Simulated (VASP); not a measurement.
# Ti5Si2S (I4/mmm) in VASP: further runs

Runs on Ti5Si2S. Level: PBE. Tasks: single point, relaxation of cell and atoms.

Everything below comes from runs of VASP 6.6.1. Logs are shortened: lines on timing, memory, paths and dates and some standing lists are left out, and cuts for length are marked.

**1. The cell of the first run**

It takes space group I4/mmm (No. 139, tetragonal). The conventional cell has a = 7.259 Å, b = 7.259 Å, c = 5.264 Å, α = 90.00°, β = 90.00°, γ = 90.00°. Ti (site symmetry m2m) has 1 S at 2.31 Å and 2 Si at 2.58 Å and 3 Ti at 2.68 to 2.82 Å within 3.1 Å. Ti (site symmetry 4/mmm) has 2 S at 2.63 Å and 12 Ti at 2.82 to 3.50 Å and 4 Si at 3.63 Å within 3.7 Å. Si (site symmetry mmm) has 4 Ti at 2.58 Å and 2 Si at 2.63 Å within 3.4 Å. Within 3.1 Å of S (site symmetry 4/mmm) lie 6 Ti at 2.31 to 2.63 Å.

The cell was generated, and may not be a known phase.

**2. Single point, PBE, collinear spin**

Input file INCAR:

```
PREC = Accurate ; ENCUT = 520
EDIFF = 1E-7 ; ISMEAR = 0
SIGMA = 0.15 ; LREAL = False
LASPH = True ; NELM = 150
ALGO = Normal ; ISIF = 2
LWAVE = False ; LCHARG = False
ISPIN = 2 ; MAGMOM = 1 1 1 1 1 0 0 0
LORBIT = 11 ; LMAXMIX = 4
GGA = PE ; NBANDS = 51
```

Input file KPOINTS:

```
Automatic mesh
0
Gamma
  3 3 3
```

Input file POSCAR:

```
Ti5Si2S
1.0
   -3.6295627420      3.6295627420      2.6318809595
    3.6295627420     -3.6295627420      2.6318809595
    3.6295627420      3.6295627420     -2.6318809595
Ti Si S
5 2 1
Direct
    0.2249738543      0.2249738543      0.4499477087
    0.7750261457      0.7750261457      0.5500522913
    0.2249738543      0.7750261457      0.0000000000
    0.7750261457      0.2249738543      0.0000000000
    0.5000000000      0.5000000000      0.0000000000
    0.5000000000      0.0000000000      0.5000000000
    0.0000000000      0.5000000000      0.5000000000
    0.0000000000      0.0000000000      0.0000000000
```

Potentials or basis: VASP PAW PBE potentials, release 64 (Ti_sv, Si, S).

On the command line:

```
> cat potpaw_PBE.64/Ti_sv/POTCAR potpaw_PBE.64/Si/POTCAR potpaw_PBE.64/S/POTCAR > POTCAR
> mpirun -np 1 vasp_std > vasp.out
```

OUTCAR:

```text
PREC = Accurate
   ENCUT = 520
   EDIFF = 1E-7
   ISMEAR = 0
   LREAL = False
   LASPH = True
   NELM = 150
   ISIF = 2
   ISPIN = 2
   LORBIT = 11
   GGA = PE

 ion  position               nearest neighbor table
   1  0.225  0.225  0.450-   8 2.31   7 2.58   6 2.58   2 2.68   2 2.68   5 2.82
   2  0.775  0.775  0.550-   8 2.31   7 2.58   6 2.58   1 2.68   1 2.68   5 2.82
   3  0.225  0.775  0.000-   8 2.31   6 2.58   7 2.58   4 2.68   4 2.68   5 2.82
   4  0.775  0.225  0.000-   8 2.31   7 2.58   6 2.58   3 2.68   3 2.68   5 2.82
   5  0.500  0.500  0.000-   8 2.63   8 2.63   1 2.82   2 2.82   4 2.82   3 2.82
   6  0.500  0.000  0.500-   1 2.58   2 2.58   4 2.58   3 2.58   7 2.63   7 2.63
   7  0.000  0.500  0.500-   1 2.58   2 2.58   3 2.58   4 2.58   6 2.63   6 2.63
   8  0.000  0.000  0.000-   3 2.31   4 2.31   1 2.31   2 2.31   5 2.63   5 2.63

  LATTYP: Found a body centered tetragonal cell.
 ALAT       =     7.2591254840
 C/A-ratio  =     0.7251234230

  Lattice vectors:

 A1 = (  -3.6295627420,   3.6295627420,   2.6318809595)
 A2 = (   3.6295627420,  -3.6295627420,   2.6318809595)
 A3 = (   3.6295627420,   3.6295627420,  -2.6318809595)

Analysis of symmetry for initial positions (statically):
=====================================================================
 Subroutine PRICEL returns:
 Original cell was already a primitive cell.

 Routine SETGRP: Setting up the symmetry group for a
 body centered tetragonal supercell.

 Subroutine GETGRP returns: Found 16 space group operations
 (whereof 16 operations were pure point group operations)
 out of a pool of 16 trial point group operations.

The static configuration has the point symmetry D_4h.

Analysis of symmetry for dynamics (positions and initial velocities):
=====================================================================
 Subroutine PRICEL returns:
 Original cell was already a primitive cell.

 Routine SETGRP: Setting up the symmetry group for a
 body centered tetragonal supercell.

 Subroutine GETGRP returns: Found 16 space group operations
 (whereof 16 operations were pure point group operations)
 out of a pool of 16 trial point group operations.

The dynamic configuration has the point symmetry D_4h.

Analysis of structural, dynamic, and magnetic symmetry:
=====================================================================
 Subroutine PRICEL returns:
 Original cell was already a primitive cell.

 Routine SETGRP: Setting up the symmetry group for a
 body centered tetragonal supercell.

 Subroutine GETGRP returns: Found 16 space group operations
 (whereof 16 operations were pure point group operations)
 out of a pool of 16 trial point group operations.

The overall configuration has the point symmetry D_4h.

 Subroutine INISYM returns: Found 16 space group operations
 (whereof 16 operations are pure point group operations),
 and found     1 'primitive' translations

----------------------------------------------------------------------------------------

                                     Primitive cell

  volume of cell :     138.6867

  direct lattice vectors                    reciprocal lattice vectors
    -3.629562742  3.629562742  2.631880960     0.000000000  0.137757641  0.189978197
     3.629562742 -3.629562742  2.631880960     0.137757641  0.000000000  0.189978197
     3.629562742  3.629562742 -2.631880960     0.137757641  0.137757641  0.000000000

  length of vectors
     5.768383550  5.768383550  5.768383550     0.234667601  0.234667601  0.194818724

  position of ions in fractional coordinates (direct lattice)
     0.224973854  0.224973854  0.449947709
     0.775026146  0.775026146  0.550052291
     0.224973854  0.775026146  0.000000000
     0.775026146  0.224973854  0.000000000
     0.500000000  0.500000000  0.000000000
     0.500000000  0.000000000  0.500000000
     0.000000000  0.500000000  0.500000000
     0.000000000  0.000000000  0.000000000

  ion indices of the primitive-cell ions
   primitive index   ion index
                 1           1
                 2           2
                 3           3
                 4           4
                 5           5
                 6           6
                 7           7
                 8           8

----------------------------------------------------------------------------------------

[... 40 lines left out ...]
 SYSTEM =  unknown system
   PREC   = accura    normal or accurate (medium, high low for compatibility)
   ISTART =      0    job   : 0-new  1-cont  2-samecut
   ICHARG =      2    charge: 1-file 2-atom 10-const
   ISPIN  =      2    spin polarized calculation?
   LNONCOLLINEAR =      F non collinear calculations
   LSORBIT =      F    spin-orbit coupling
   LASPH  =      T    aspherical Exc in radial PAW
   ENCUT  =  520.0 eV  38.22 Ry    6.18 a.u.  10.73 10.73 10.73*2*pi/ulx,y,z
   NELM   =    150;   NELMIN=  2; NELMDL= -5     # of ELM steps
   EDIFF  = 0.1E-06   stopping-criterion for ELM
   LREAL  =      F    real-space projection
   EDIFFG = 0.1E-05   stopping-criterion for IOM
   NSW    =      0    number of steps for IOM
   IBRION =     -1    ionic relax: 0-MD 1-quasi-New 2-CG
   NFREE  =      0    steps in history (QN), initial steepest desc. (CG)
   ISIF   =      2    stress and relaxation
   ISYM   =      2    0-nonsym 1-usesym 2-fastsym
   POTIM  = 0.5000    time-step for ionic-motion
   TEBEG  =    0.0;   TEEND  =   0.0 temperature during run
   PSTRESS=    0.0 pullay stress
   NELECT =      74.0000    total number of electrons
   NUPDOWN=      -1.0000    fix difference up-down
   EMIN   =  10.00;   EMAX   =-10.00  energy-range for DOS
   EFERMI =   0.00;   METHOD = LEGACY
   ISMEAR =     0;   SIGMA  =   0.15  broadening in eV -4-tet -1-fermi 0-gaus
   EFERMI_NEDOS =   21; number of points for ismear=-14 and -15
   IALGO  =     38    algorithm
   IMIX   =      4    mixing-type and parameters
     AMIX     =   0.40;   BMIX     =  1.00
     AMIX_MAG =   1.60;   BMIX_MAG =  1.00
  volume/ion in A,a.u.               =      17.34       116.99
  Fermi-wavevector in a.u.,A,eV,Ry     =   1.327824  2.509223 23.988651  1.763116
  Thomas-Fermi vector in A             =   2.457107
   LORBIT       =     11    0 simple, 1 ext, 2 COOP (PROOUT), +10 PAW based schemes
   GGA     = PE    functional components
   LHFCALC =     F    Hartree Fock is set to
   AEXX    =    0.0000 exact exchange contribution
   IVDW    =     0    specifies the selected vdW correction
   LEPSILON=     F    determine dielectric tensor
   LRPA    =     F    only Hartree local field effects (RPA)
 spin polarized calculation
 Gauss-broadening in eV      SIGMA  =   0.15
  energy-cutoff  :      520.00
  volume of cell :      138.69
 maximum number of plane-waves:      3738
 NGX is ok and might be reduce to    48

 number of electron      74.0000001 magnetization       0.0000923

 Free energy of the ion-electron system (eV)
  ---------------------------------------------------
  ext. energy  EPLUGINS =         0.00000000
  ---------------------------------------------------
  free energy    TOTEN  =       -54.80861849 eV

  energy without entropy =      -54.69365626  energy(sigma->0) =      -54.75113738

 E-fermi :   8.0540     XC(G=0): -11.0236

 val. band max:        8.0430616765   @ k =   0.3333   0.3333   0.0000
 cond. band min:       8.0648208921   @ k =  -0.3333   0.3333   0.3333
 fundamental gap:      0.0217592156
 Fermi energy:         8.0539816721

 spin component 1

 k-point     1 :       0.0000    0.0000    0.0000
  band No.  band energies     occupation
      1     -48.8111      1.00000
      2     -48.7086      1.00000
      3     -48.7076      1.00000
      4     -48.6136      1.00000
      5     -48.6136      1.00000
      6     -25.2748      1.00000
[... 301 lines left out ...]
     48       9.9576      0.00000
     49      10.3231      0.00000
 Fermi energy:         8.0539816721

 spin component 2

 k-point     1 :       0.0000    0.0000    0.0000
  band No.  band energies     occupation
      1     -48.8111      1.00000
      2     -48.7086      1.00000
      3     -48.7076      1.00000
      4     -48.6136      1.00000
      5     -48.6136      1.00000
      6     -25.2748      1.00000
[... 301 lines left out ...]
     48       9.9576      0.00000
     49      10.3231      0.00000
 [bands above 49 left out]

------------------------ aborting loop because EDIFF is reached ----------------------------------------

  FORCE on cell =-STRESS in cart. coord.  units (eV):
  Direction    XX          YY          ZZ          XY          YZ          ZX
  --------------------------------------------------------------------------------------
  -------------------------------------------------------------------------------------
  Total        0.1373559      0.1373559     -0.2894717      0.0000000      0.0000000      0.0000000
  in kB        1.5868027      1.5868027     -3.3441194      0.0000000      0.0000000      0.0000000
  external PRESSURE =      -0.0568380 kB  Pullay stress =       0.0000000 kB

 VOLUME and BASIS-vectors are now :
 -----------------------------------------------------------------------------
  energy-cutoff  :      520.00
  volume of cell :      138.69
      direct lattice vectors                 reciprocal lattice vectors
    -3.629562742  3.629562742  2.631880960     0.000000000  0.137757641  0.189978197
     3.629562742 -3.629562742  2.631880960     0.137757641  0.000000000  0.189978197
     3.629562742  3.629562742 -2.631880960     0.137757641  0.137757641  0.000000000

 POSITION                                       TOTAL-FORCE (eV/Angst)
 -----------------------------------------------------------------------------------
      1.63311      1.63311     -0.00000         0.023661      0.023661     -0.000000
      1.99645      1.99645      2.63188        -0.023661     -0.023661      0.000000
      1.99645     -1.99645      2.63188        -0.023661      0.023661     -0.000000
     -1.99645      1.99645      2.63188         0.023661     -0.023661     -0.000000
      0.00000      0.00000      2.63188        -0.000000     -0.000000     -0.000000
      0.00000      3.62956      0.00000         0.000000     -0.000000     -0.000000
      3.62956      0.00000      0.00000         0.000000     -0.000000     -0.000000
      0.00000      0.00000      0.00000        -0.000000     -0.000000     -0.000000
 -----------------------------------------------------------------------------------
    total drift:                                0.000000      0.000000     -0.000000

  FREE ENERGIE OF THE ION-ELECTRON SYSTEM (eV)
  ---------------------------------------------------
  free  energy   TOTEN  =       -54.8086184934 eV

  energy  without entropy=      -54.6936562571  energy(sigma->0) =      -54.75113738

 total charge

# of ion       s       p       d       tot
------------------------------------------
    1        2.209   6.107   2.023  10.339
    2        2.209   6.107   2.023  10.339
    3        2.209   6.107   2.023  10.339
    4        2.209   6.107   2.023  10.339
    5        2.189   6.050   1.956  10.194
    6        0.822   0.832   0.000   1.654
    7        0.822   0.832   0.000   1.654
    8        1.329   2.485   0.000   3.814
--------------------------------------------------
tot         13.997  34.628  10.046  58.672

 magnetization (x)

# of ion       s       p       d       tot
------------------------------------------
    1       -0.000   0.000   0.000   0.000
    2       -0.000   0.000   0.000   0.000
    3       -0.000   0.000   0.000   0.000
    4       -0.000   0.000   0.000   0.000
    5        0.000   0.000   0.000   0.000
    6       -0.000  -0.000   0.000  -0.000
    7       -0.000  -0.000   0.000  -0.000
    8       -0.000  -0.000   0.000  -0.000
--------------------------------------------------
tot          0.000  -0.000   0.000   0.000
```

Wall time 2.1 min (1 thread of Intel Xeon 6975P-C (Granite Rapids), shared host); peak memory 0.42 GiB.

What came out:

| Property | Result |
| --- | --- |
| Free energy | -54.8086 eV |
| Pressure | 0.0 GPa |
| Largest force | 0.033 eV/Å |
| Band gap on the k mesh | zero (filled and empty bands overlap) |
| Net moment | 0.00 μB per cell |
| Valence electrons inside the program's atomic spheres | Ti 10.34, 10.19 (each value once); Si 1.65; S 3.81 |

Forces in eV/Å, atoms in the order of the input:
```
Ti   0.024  0.024  0.000
Ti  -0.024 -0.024  0.000
Ti  -0.024  0.024  0.000
Ti   0.024 -0.024  0.000
Ti   0.000  0.000  0.000
Si   0.000  0.000  0.000
Si   0.000  0.000  0.000
S    0.000  0.000  0.000
```

Caveat: the k points lie up to 0.49 Å⁻¹ apart, too coarse for converged energies and pressures of a metal.

(Continued in part 2 of 2.)

The gap in the log of VASP goes by the Fermi energy; the results here count the filled bands.